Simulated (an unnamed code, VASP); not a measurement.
One calculation of HfSnO4, two programs

The input INCAR:

```
SYSTEM = HfSnO4
ALGO = Normal ; EDIFF = 1E-7
ENCUT = 520 ; GGA = PE
ISIF = 2 ; ISMEAR = 0
LASPH = .True. ; LCHARG = .False.
LREAL = .False. ; LWAVE = .False.
NBANDS = 33 ; NELM = 80
PREC = Accurate ; SIGMA = 0.1
```

The input KPOINTS:

```
k-points
0
Gamma
  4 6 4
  0 0 0
```

POSCAR

```
HfSnO4
1.0
    4.9602313400      0.0000000000      0.0000000000
    0.0000000000      3.3574749700      0.0000000000
    0.0000000000      0.0000000000      5.0416358400
Hf Sn O
1 1 4
Direct
    0.5000000000      0.5000000000      0.5000000000
    0.0000000000      0.0000000000      0.0000000000
    0.2918550100      0.0000000000      0.3210420000
    0.7918550100      0.5000000000      0.1789580000
    0.2081449900      0.5000000000      0.8210420000
    0.7081449900      0.0000000000      0.6789580000
```

Input for the unnamed code:

```yaml
crystal:
  lattice:
    - [4.96023134, 0.0, 0.0]
    - [0.0, 3.35747497, 0.0]
    - [0.0, 0.0, 5.04163584]
  atoms:
    - { symbol: Hf, position: [0.5, 0.5, 0.5] }
    - { symbol: Sn, position: [0.0, 0.0, 0.0] }
    - { symbol: O, position: [0.29185501, 0.0, 0.321042] }
    - { symbol: O, position: [0.79185501, 0.5, 0.178958] }
    - { symbol: O, position: [0.20814499, 0.5, 0.821042] }
    - { symbol: O, position: [0.70814499, 0.0, 0.678958] }
basis:
  ecutwfc: 420
kpoints:
  mp_grid: { grid: [4, 6, 4] }
hamiltonian:
  xc: pbe
scf:
  occupations: { method: gaussian, width: 0.1 }
  lower_state_search: "off"
output:
  forces: true
  stress: true
  eigenvalues: true
```

Alike in both runs: task single point; functional PBE; k mesh 4 × 6 × 4; occupations gaussian, width 0.1 eV; no spin polarisation.

```csv
,VASP,unnamed code
version,VASP 6.6.1,unnamed code
potentials or method,"VASP PAW PBE potentials, release 64 (Hf_pv, Sn_d, O), cutoff 520 eV","scalar-relativistic, plane waves, PAW"
valence electrons in the cell,48,64
```

VASP gave:

| Property | Result |
| --- | --- |
| gap on the k mesh at the Fermi level (eV) | 1.42 |
| least direct gap on the mesh (eV) | 1.42 |
| pressure (GPa) | -16.5 |
| traceless stress, the component that is largest in VASP (GPa) | -4.63 |
| rms of the force components (eV/Å) | 0.240 |

Task: What did the unnamed code give for the same quantities?

Result: gap on the k mesh at the Fermi level (eV): 1.44; least direct gap on the mesh (eV): 1.44; pressure (GPa): -15.5; traceless stress, the component that is largest in VASP (GPa): -4.45; rms of the force components (eV/Å): 0.176.

Atom by atom the forces differ by 0.081 eV/Å (rms over components). VASP's potentials hold 48 valence electrons a cell and the unnamed code's 64, so a difference there can come from the potentials and not from the codes.

Spin-orbit coupling is off throughout.

Cost of the runs:

|  | unnamed code | VASP |
| --- | --- | --- |
| wall time | 3.4 s | not given |
| run on | 1 thread | 1 core |
| processor | Intel Xeon 6975P-C (Granite Rapids) | Intel Xeon 6975P-C (Granite Rapids) |
| launch command | `dft run input.yaml --threads 1 --pin off --max-ram 2560MiB --backend cpu --events-out ev --progress --plain --runs-dir out` | `mpirun -np 1 vasp_std > vasp.out` |

Each time is that of a single run on a host shared with other jobs, which can slow it. A run may also have computed things that aren't shown. The unnamed code was a development build. These times show the scale of the cost.
